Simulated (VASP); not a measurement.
# Ta: single point with r2SCAN

Ta:

```
Ta
1.0
    -1.65275    1.65275    1.65275
     1.65275   -1.65275    1.65275
     1.65275    1.65275   -1.65275
Ta
1
Direct
  0.00000 0.00000 0.00000
```

* Program: VASP 6.6.1
* Task: single point
* Functional: r2SCAN
* Potentials or basis: VASP PAW PBE potentials, release 64 (Ta_pv)
* Cutoff: 520 eV
* k mesh: 24 × 24 × 24
* Occupations: fermi-dirac, width 0.08 eV
* Spin: no spin polarisation

- Pressure: 0.6 GPa
- Band gap on the k mesh: zero (an odd number of electrons rules out a gap without spin polarisation)

Levels at points of the mesh, in eV from the Fermi level:
```csv
k point,band 4,band 5,band 6,band 7,band 8,band 9
"(0.00, 0.00, 0.00)",-8.32,0.84,0.84,0.84,4.32,4.32
"(0.50, 0.00, 0.00)",-4.55,-1.56,1.46,4.19,5.25,8.06
"(0.50, 0.50, 0.50)",-3.93,-3.93,7.09,7.09,7.09,8.99
```

It took 12 min on 1 thread of AMD EPYC 7R43 64-Core Processor (Zen 3), on a shared host, peak memory 0.18 GiB.

Caveat: the PAW data sets were made with another functional, which shifts forces and pressure a little; spin-orbit coupling is left out, which moves the levels of the heavy elements.
